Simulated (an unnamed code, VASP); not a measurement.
# One calculation of Ca2H3, two programs

The input INCAR:

```
SYSTEM = Ca2H3
PREC = Accurate
ENCUT = 600
EDIFF = 1E-6
ISMEAR = 0
SIGMA = 0.1
LREAL = .False.
LASPH = .True.
NELM = 60
ALGO = Normal
ISIF = 3
LWAVE = .False.
LCHARG = .False.
GGA = PE
IBRION = 2
NSW = 100
EDIFFG = -0.01
```

The input KPOINTS:

```
regular mesh
0
Gamma
  12 12 6
  0 0 0
```

File POSCAR:

```
Ca2H3
1.0
    3.7832395506      0.0000000000      0.0000000000
   -1.8916197753      3.2763815594      0.0000000000
    0.0000000000      0.0000000000      5.8807913197
Ca H
2 3
Direct
    0.3333333333      0.6666666667      0.2580198063
    0.6666666667      0.3333333333      0.7419801937
    0.0000000000      0.0000000000      0.0000000000
    0.3333333333      0.6666666667      0.6517507034
    0.6666666667      0.3333333333      0.3482492966
```

Input for the unnamed code:

```yaml
crystal:
  lattice:
    - [3.7832395506, 0.0, 0.0]
    - [-1.8916197753, 3.2763815594, 0.0]
    - [0.0, 0.0, 5.8807913197]
  atoms:
    - { symbol: Ca, position: [0.3333333333, 0.6666666667, 0.2580198063] }
    - { symbol: Ca, position: [0.6666666667, 0.3333333333, 0.7419801937] }
    - { symbol: H, position: [0.0, 0.0, 0.0] }
    - { symbol: H, position: [0.3333333333, 0.6666666667, 0.6517507034] }
    - { symbol: H, position: [0.6666666667, 0.3333333333, 0.3482492966] }
basis:
  ecutwfc: 420
kpoints:
  mp_grid: { grid: [12, 12, 6] }
hamiltonian:
  xc: pbe
scf:
  occupations: { method: gaussian, width: 0.1 }
output:
  forces: true
  stress: true
  eigenvalues: true
relax:
  adjacent_minimum: "off"
  f_tol: 0.01
  max_steps: 80
  cell: { stress_tol: 0.05 }
```

Alike in both runs: task relaxation of cell and atoms; functional PBE; k mesh 12 × 12 × 6; occupations gaussian, width 0.1 eV; no spin polarisation.

|  | VASP | unnamed code |
| --- | --- | --- |
| version | VASP 6.6.1 | unnamed code |
| potentials or method | VASP PAW PBE potentials, release 64 (Ca_sv, H) | scalar-relativistic, plane waves, PAW |
| plane-wave cutoff (eV) | 600 | 420 |
| valence electrons in the cell | 23 | 23 |

VASP gave:

| Item | Value |
| --- | --- |
| gap on the k mesh at the Fermi level, each at its own relaxed structure (eV) | none |
| relaxed volume (Å³/atom) | 14.56 |
| relaxed length of the cell vector where the two differ most in proportion (Å) | 5.884 |

Task: Which values does the unnamed code return?

Result: gap on the k mesh at the Fermi level, each at its own relaxed structure (eV): none; relaxed volume (Å³/atom): 14.50; relaxed length of the cell vector where the two differ most in proportion (Å): 5.864.

A gap of «none» marks a metal or a gap that the smearing closes.

Run times:

|  | unnamed code | VASP |
| --- | --- | --- |
| wall time | 34 s | not given |
| run on | 1 thread | 1 core |
| processor | Arm Neoverse V1 | AMD EPYC 9R45 (Zen 5) |
| launch command | `dft run input.yaml --threads 1 --pin off --max-ram 2560MiB --backend cpu --events-out ev --progress --plain --runs-dir out` | `mpirun -np 1 vasp_std > vasp.out` |

Each time is that of a single run on a host shared with other jobs, which can slow it. The unnamed code's time covers its whole relaxation, of 5 steps. The unnamed code was a development build. These times show the scale of the cost.
